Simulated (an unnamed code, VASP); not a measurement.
# One calculation of CsPbCl3, two programs

File POSCAR:

```
CsPbCl3
1.0
    4.0141224174      2.3175546582      3.2773181968
   -4.0141224174      2.3175546582      3.2773181968
    0.0000000000     -4.6351093164      3.2773181968
Cs Pb Cl
1 1 3
Direct
    0.5000000000      0.5000000000      0.5000000000
    0.0000000000      0.0000000000      0.0000000000
    0.5000000000      0.0000514085      0.9999485915
    0.0000514085      0.9999485915      0.5000000000
    0.9999485915      0.5000000000      0.0000514085
```

File INCAR.step1:

```
ALGO     = Normal         # electronic algorithm
EDIFF    = 1E-4           # SCF threshold, eV
ENCUT    = 520            # plane-wave cutoff, eV
GGA      = PE             # functional
ISMEAR   = 0              # smearing method
LASPH    = True           # aspherical terms in the spheres
LCHARG   = False          # write CHGCAR
LREAL    = False          # projectors in reciprocal space
LWAVE    = True           # write WAVECAR
NBANDS   = 30             # bands
NELM     = 80             # most SCF steps
PREC     = Accurate       # precision mode
SIGMA    = 0.01           # smearing width, eV
```

INCAR.step2

```
ALGO     = Normal         # electronic algorithm
EDIFF    = 1E-7           # SCF threshold, eV
ENCUT    = 520            # plane-wave cutoff, eV
ISIF     = 2              # what is computed and relaxed
ISMEAR   = 0              # smearing method
ISTART   = 1            
LASPH    = True           # aspherical terms in the spheres
LCHARG   = True           # write CHGCAR
LELF     = True           # ELF
LMIXTAU  = True         
LREAL    = False          # projectors in reciprocal space
LVHAR    = True         
LWAVE    = False          # write WAVECAR
METAGGA  = R2SCAN         # meta-GGA
NBANDS   = 30             # bands
NELM     = 80             # most SCF steps
PREC     = Accurate       # precision mode
SIGMA    = 0.01           # smearing width, eV
```

The input KPOINTS:

```
k-points
0
Gamma
  4 4 4
```

Input for the unnamed code:

```yaml
crystal:
  lattice:
    - [4.0141224174, 2.3175546582, 3.2773181968]
    - [-4.0141224174, 2.3175546582, 3.2773181968]
    - [0.0, -4.6351093164, 3.2773181968]
  atoms:
    - { symbol: Cs, position: [0.5, 0.5, 0.5] }
    - { symbol: Pb, position: [0.0, 0.0, 0.0] }
    - { symbol: Cl, position: [0.5, 5.14085e-05, 0.9999485915] }
    - { symbol: Cl, position: [5.14085e-05, 0.9999485915, 0.5] }
    - { symbol: Cl, position: [0.9999485915, 0.5, 5.14085e-05] }
kpoints:
  mp_grid: { grid: [4, 4, 4] }
  band_path:
    path:
      - [0.0, 0.0, 0.0]
      - [2.02432e-05, 0.0, -0.4999999996]
      - [4.04856e-05, -0.5, -0.4999797572]
      - [0.5000404848, -0.5, -0.4999797572]
    npoints: 1
hamiltonian:
  xc: r2scan
scf:
  occupations: { method: fixed }
  n_extra_bands: 5
output:
  forces: true
  stress: true
  eigenvalues: true
```

Alike in both runs: task single point; functional r2SCAN; k mesh 4 × 4 × 4; no spin polarisation.

|  | VASP | unnamed code |
| --- | --- | --- |
| version | VASP 6.6.1 | unnamed code |
| potentials or method | VASP PAW PBE potentials, release 64 (Cs_sv, Pb_d, Cl) | plane waves, PAW |
| plane-wave cutoff (eV) | 520 | 500 |
| occupations | gaussian, width 0.01 eV | fixed |
| valence electrons in the cell | 44 | 44 |

The unnamed code gave:

- gap on the k mesh at the Fermi level (eV): 2.46
- pressure (GPa): 0.0

Q: Which values does VASP return?

A: gap on the k mesh at the Fermi level (eV): 2.48; pressure (GPa): 0.0.

VASP's potentials were made for PBE, not for r2SCAN.

Neither program's run includes spin-orbit coupling.

How long it took:

- unnamed code: 11 s of wall time on 2 threads of an Arm Neoverse V1, started by `dft run input.yaml --threads 2 --pin off --max-ram 3686MiB --backend cpu --events-out ev --progress --plain --runs-dir out`.

Each time is that of a single run on a shared host, so it is rough. A run may also have computed things that aren't shown. The unnamed code was a development build. These times show the scale of the cost.
